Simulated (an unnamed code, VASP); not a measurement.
# Two plane-wave programs on KMgF3

```
K Mg F
1.0
     4.99726    0.00000    0.00000
     1.12860    3.01242    0.00000
    -2.30456    0.01133    4.66986
K Mg F
1 1 3
Direct
  0.24496 0.85650 0.24710
  0.86866 0.55189 0.40803
  0.53066 0.15664 0.68121
  0.98900 0.37481 0.69365
  0.38665 0.35340 0.41796
```

Alike in both runs: task relaxation of cell and atoms; functional PBE; k mesh 4 × 6 × 4; occupations gaussian, width 0.1 eV; no spin polarisation.

|  | VASP | unnamed code |
| --- | --- | --- |
| version | VASP 6.6.1 | unnamed code |
| potentials or method | VASP PAW PBE potentials, release 64 (K_sv, Mg, F) | scalar-relativistic, plane waves, PAW |
| plane-wave cutoff (eV) | 600 | 420 |
| valence electrons in the cell | 32 | 40 |

VASP gave:

- gap on the k mesh at the Fermi level, each at its own relaxed structure (eV): 7.16
- relaxed volume (Å³/atom): 12.65
- relaxed length of the cell vector where the two differ most in proportion (Å): 4.099

Which values does the unnamed code return?

gap on the k mesh at the Fermi level, each at its own relaxed structure (eV): 5.45; relaxed volume (Å³/atom): 17.00; relaxed length of the cell vector where the two differ most in proportion (Å): 5.994.

One of these differences is far larger than is usual between the two programs; its cause wasn't traced. VASP's potentials hold 32 valence electrons a cell and the unnamed code's 40, so a difference there can come from the potentials and not from the codes.

Time and hardware:

|  | VASP | unnamed code |
| --- | --- | --- |
| wall time | not given | 252 s |
| run on | 1 core | 1 thread |
| processor | Intel Xeon Platinum 8259CL (Skylake/Cascade Lake) | Arm Neoverse V2 |
| launch command | `mpirun -np 1 vasp_std > vasp.out` | `dft run input.yaml --threads 1 --pin off --max-ram 2560MiB --backend cpu --events-out ev --progress --plain --runs-dir out` |

Each time is that of a single run on a shared host, so it is rough. The unnamed code's time covers its whole relaxation, of 25 steps. The unnamed code was a development build.
